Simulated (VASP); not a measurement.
SiGe: single point with r2SCAN

Crystal: SiGe.

```
Si Ge
1.0
     3.90445    0.00000    0.00000
    -1.95223    3.38135    0.00000
     0.00000    0.00000    6.45078
Si Ge
2 2
Direct
  0.66667 0.33333 0.87461
  0.33333 0.66667 0.37461
  0.66667 0.33333 0.50039
  0.33333 0.66667 0.00039
```

```
Program                : VASP 6.6.1
Task                   : single point
Functional             : r2SCAN
Potentials or basis    : VASP PAW PBE potentials, release 64 (Si, Ge_d)
Cutoff                 : 550 eV
k mesh                 : 6 × 6 × 4
Occupations            : gaussian, width 0.1 eV
Spin                   : no spin polarisation
Dipole correction      : no
Further INCAR settings : ALGO = Normal; EDIFF = 1e-06; NBANDS = 26
```

| Item | Value |
| --- | --- |
| Pressure | 0.0 GPa |
| Largest force | 0.007 eV/Å |
| Band gap on the k mesh | 0.66 eV (least direct gap 0.78 eV) |

Forces in eV/Å, atoms in the order of the input:
```
Si   0.000  0.000 -0.007
Si   0.000  0.000 -0.007
Ge   0.000  0.000  0.007
Ge   0.000  0.000  0.007
```

Stress tensor (GPa, compression positive):
```
 0.09  0.00  0.00
 0.00  0.09  0.00
 0.00  0.00 -0.10
```

Levels at points of the mesh, in eV from the valence-band top:
```tsv
k point	band 16	band 17	band 18	band 19	band 20	band 21
(0.00, 0.00, 0.00)	-0.32	0.00	0.00	0.78	1.93	2.24
(0.50, 0.00, 0.00)	-3.32	-3.08	-1.61	0.66	2.34	3.55
(0.00, 0.00, 0.50)	-1.01	-1.01	-1.01	1.58	1.58	3.34
(0.50, 0.00, 0.50)	-2.70	-2.63	-2.63	0.93	0.93	2.12
```

Run time: 4.1 min on 1 thread of Intel Xeon 8259CL, with other jobs on the host, peak memory 0.23 GiB.

Caveat: semilocal functionals underestimate gaps, and a narrow one can read as zero; the PAW data sets were made with another functional, which shifts forces and pressure a little. A k mesh can miss the band edges.
